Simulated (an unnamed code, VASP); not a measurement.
## Two plane-wave programs on Cs

```xyz
3
Lattice="9.4782 0.0000 0.0000 -4.7391 8.2083 0.0000 0.0000 0.0000 5.6967" Properties=species:S:1:pos:R:3 pbc="T T T"
Cs    0.0000    0.0000    0.0000
Cs    0.0000    5.4722    2.8484
Cs    4.7391    2.7361    2.8484
```

Alike in both runs: task single point; functional RPBE; k mesh 5 × 5 × 7; occupations fermi-dirac, width 0.1 eV; no spin polarisation.

```csv
,VASP,unnamed code
version,VASP 6.6.1,unnamed code
potentials or method,"VASP PAW PBE potentials, release 64 (Cs_sv)","plane waves (420 eV) with PAW, scalar-relativistic"
plane-wave cutoff (eV),520,420
valence electrons in the cell,27,27
```

|  | VASP | unnamed code | unnamed code less VASP |
| --- | --- | --- | --- |
| pressure (GPa) | -0.1 | -0.1 | +0.01 |

VASP's potentials were made for PBE, not for RPBE.

Spin-orbit coupling is off throughout.

How long it took:

|  | VASP | unnamed code |
| --- | --- | --- |
| wall time | not given | 3.2 s |
| run on | 1 core | 2 threads |
| processor | Intel Xeon 8259CL | Intel Xeon 6975P-C (Granite Rapids) |
| launch command | `mpirun -np 1 vasp_std > vasp.out` | not recorded |

Each run was timed once on a shared host, so it is rough. A run may also have computed things that aren't shown. The unnamed code was a development build.
